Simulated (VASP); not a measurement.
A run of VASP 6.6.1:

The input INCAR:

```
SYSTEM = Ga3As3CO
  PREC = Accurate
  ENCUT = 520
  EDIFF = 1E-6
  ISMEAR = 0
  SIGMA = 0.05
  LREAL = .False.
  LASPH = .True.
  NELM = 80
  ALGO = Normal
  ISIF = 2
  LWAVE = .False.
  LCHARG = .False.
  LDIPOL = .True.
  IDIPOL = 3
  DIPOL = 0.5 0.5 0.320
  GGA = PE
  IVDW = 12
  NBANDS = 42
```

Contents of KPOINTS:

```
regular mesh
0
Gamma
  7 5 1
  0 0 0
```

POSCAR

```
Ga3As3CO
1.0
    4.0137031122      0.0000000000      0.0000000000
    0.0000000000      5.6762333766      0.0000000000
    0.0000000000      0.0000000000     23.3352699183
Ga As O C
3 3 1 1
Direct
    0.5000000000      0.5000000000      0.1714143446
    0.0000000000      0.0653835280      0.2680035050
    0.5000000000      0.4894639658      0.3228546360
    0.0000000000      0.2500000000      0.1714143446
    0.5000000000      0.8102208721      0.2504948971
    0.0000000000      0.2887573246      0.3593388869
    0.0000000000      0.5387573246      0.4836142868
    0.0000000000      0.5387573246      0.5328959109
```

Potentials or basis: VASP PAW PBE potentials, release 64 (Ga_d, As, O, C).

Run with:

```sh
$ cat potpaw_PBE.64/Ga_d/POTCAR potpaw_PBE.64/As/POTCAR potpaw_PBE.64/O/POTCAR potpaw_PBE.64/C/POTCAR > POTCAR
$ mpirun -np 1 vasp_std > vasp.out
```

Hardware: 1 thread of Intel(R) Xeon(R) Processor (Emerald Rapids) (shared host).

Q: How long does it take, and how much memory?

A: It took 7.4 min on 1 thread of Intel(R) Xeon(R) Processor (Emerald Rapids), with other jobs on the host, peak memory 0.66 GiB. Counts: scf iterations 23, k points 12.
